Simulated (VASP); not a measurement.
Write the native input for VASP 6.6.1 that does the following.

- Task: single point
- Functional: PBE
- Potentials or basis: VASP PAW PBE potentials, release 64 (Ge_d, Sb, Te)
- Cutoff: 520 eV
- k mesh: 12 × 12 × 12
- Occupations: gaussian, width 0.1 eV
- Spin: no spin polarisation
- Dipole correction: no
- Further INCAR settings: ALGO = Normal; EDIFF = 1e-07; NBANDS = 30

The structure of Ge2Sb2Te lies in POSCAR:

```
Ge2Sb2Te
1.0
   -2.1158692625      2.1158692625      7.5131902976
    2.1158692625     -2.1158692625      7.5131902976
    2.1158692625      2.1158692625     -7.5131902976
Ge Sb Te
2 2 1
Direct
    0.4097500083      0.4097500083      0.0000000000
    0.5902499917      0.5902499917      0.0000000000
    0.2500000000      0.7500000000      0.5000000000
    0.7500000000      0.2500000000      0.5000000000
    0.0000000000      0.0000000000      0.0000000000
```

The cell was generated, and may not be a known phase.

These files were run (other wordings do the same):

INCAR

```
SYSTEM = Ge2Sb2Te
PREC     = Accurate       ! precision mode
ENCUT    = 520            ! plane-wave cutoff, eV
EDIFF    = 1E-7           ! SCF threshold, eV
ISMEAR   = 0              ! smearing method
SIGMA    = 0.1            ! smearing width, eV
LREAL    = .FALSE.        ! projectors in reciprocal space
LASPH    = .TRUE.         ! aspherical terms in the spheres
NELM     = 100            ! most SCF steps
ALGO     = Normal         ! electronic algorithm
ISIF     = 2              ! what is computed and relaxed
LWAVE    = .FALSE.        ! write WAVECAR
LCHARG   = .FALSE.        ! write CHGCAR
GGA      = PE             ! functional
NBANDS   = 30             ! bands
```

KPOINTS

```
Automatic mesh
0
G
  12 12 12
  0 0 0
```

Potentials or basis: VASP PAW PBE potentials, release 64 (Ge_d, Sb, Te).

Command:

```sh
$ cat potpaw_PBE.64/Ge_d/POTCAR potpaw_PBE.64/Sb/POTCAR potpaw_PBE.64/Te/POTCAR > POTCAR
$ mpirun -np 1 vasp_std > vasp.out
```

It gave:

The pressure is 0.0 GPa. The band gap on the k mesh is zero (bands 22 and 23 overlap by 1.69 eV).

Caveat: spin-orbit coupling is left out, which moves the levels of the heavy elements.

Wall time 14 min on 1 thread of Intel(R) Xeon(R) 6975P-C (Granite Rapids), with other jobs on the host, peak memory 0.91 GiB.
